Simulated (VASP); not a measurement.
Here is a VASP 6.6.1 calculation.

File INCAR:

```
ALGO = Normal
EDIFF = 1E-7
ENCUT = 520
GGA = CA
ISIF = 2
ISMEAR = -1
ISPIN = 2
LASPH = T
LCHARG = F
LMAXMIX = 4
LORBIT = 11
LREAL = F
LWAVE = F
MAGMOM = 0.3 0
NBANDS = 23
NELM = 150
NUPDOWN = 0.3
PREC = Accurate
SIGMA = 0.03
```

Contents of KPOINTS:

```
k-points
0
Gamma
  11 11 9
```

File POSCAR:

```
YIn
1.0
    3.5424350136      0.0000000000      0.0000000000
    0.0000000000      3.5424350136      0.0000000000
    0.0000000000      0.0000000000      4.1949607700
Y In
1 1
Direct
    0.0000000000      0.0000000000      0.0000000000
    0.5000000000      0.5000000000      0.5000000000
```

Potentials or basis: VASP PAW LDA potentials, release 64 (Y_sv, In_d).

Command:

```bash
$ cat potpaw_LDA.64/Y_sv/POTCAR potpaw_LDA.64/In_d/POTCAR > POTCAR
$ mpirun -np 1 vasp_std > vasp.out
```

(1) Predict the pressure.

## Answers

(1) -4.1 GPa.

Caveat: the cell stands under tension; the total moment is fixed, so each spin has its own Fermi level and the state may be an excited one.

Run time: the LDA single point behind this (2 atoms in its input) took 96 s on one MPI rank of Intel Xeon 6975P-C (Granite Rapids). The host was shared, so the time is rough.
